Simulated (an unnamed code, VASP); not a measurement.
**Zn in VASP and in the unnamed code**

INCAR

```
SYSTEM = Zn
ALGO = Normal
EDIFF = 1E-7
EDIFFG = -0.025
ENCUT = 500
GGA = PE
GGA_COMPAT = .FALSE.
IBRION = 2
ISIF = 3
ISMEAR = 0
LASPH = .TRUE.
LCHARG = .FALSE.
LREAL = .FALSE.
LWAVE = .FALSE.
NELM = 120
NELMIN = 4
NSW = 90
PREC = Accurate
SIGMA = 0.1
```

Contents of KPOINTS:

```
k-points
0
G
  16 16 16
  0 0 0
```

The input POSCAR:

```
Zn
1.0
    0.0000000000      1.9574605514      1.9574605514
    1.9574605514      0.0000000000      1.9574605514
    1.9574605514      1.9574605514      0.0000000000
Zn
1
Direct
    0.0000000000      0.0000000000      0.0000000000
```

Input for the unnamed code:

```yaml
crystal:
  lattice:
    - [0.0, 1.9574605514, 1.9574605514]
    - [1.9574605514, 0.0, 1.9574605514]
    - [1.9574605514, 1.9574605514, 0.0]
  atoms:
    - { symbol: Zn, position: [0.0, 0.0, 0.0] }
basis:
  ecutwfc: 420
kpoints:
  mp_grid: { grid: [16, 16, 16] }
hamiltonian:
  xc: pbe
scf:
  occupations: { method: gaussian, width: 0.1 }
output:
  forces: true
  stress: true
  eigenvalues: true
relax:
  adjacent_minimum: "off"
  f_tol: 0.025
  max_steps: 70
  cell: { stress_tol: 0.12 }
```

Alike in both runs: task relaxation of cell and atoms; functional PBE; k mesh 16 × 16 × 16; occupations gaussian, width 0.1 eV; no spin polarisation.

|  | VASP | unnamed code |
| --- | --- | --- |
| version | VASP 6.6.1 | unnamed code |
| potentials or method | VASP PAW PBE potentials, release 64 (Zn), cutoff 500 eV | scalar-relativistic, plane waves, PAW |
| valence electrons in the cell | 12 | 12 |

The unnamed code gave:

* gap on the k mesh at the Fermi level, each at its own relaxed structure (eV): none
* relaxed volume (Å³/atom): 15.12
* relaxed cell length with the largest relative difference (Å): 2.776

Question: Estimate VASP's values.

Answer: gap on the k mesh at the Fermi level, each at its own relaxed structure (eV): none; relaxed volume (Å³/atom): 15.19; relaxed cell length with the largest relative difference (Å): 2.780.

A gap of «none» marks a metal or a gap that the smearing closes.

Cost of the runs:

|  | VASP | unnamed code |
| --- | --- | --- |
| wall time | not given | 2.5 s |
| run on | 1 core | 2 threads |
| processor | Intel Xeon Platinum 8488C (Sapphire Rapids) | Intel Xeon Platinum 8488C (Sapphire Rapids) |
| launch command | `mpirun -np 1 vasp_std > vasp.out` | `dft run input.yaml --threads 2 --pin off --max-ram 5120MiB --backend cpu --events-out ev --progress --plain --runs-dir out` |

Each time is that of a single run on a shared host, so it is rough. The unnamed code's time covers its whole relaxation, of 4 steps. The unnamed code was a development build.
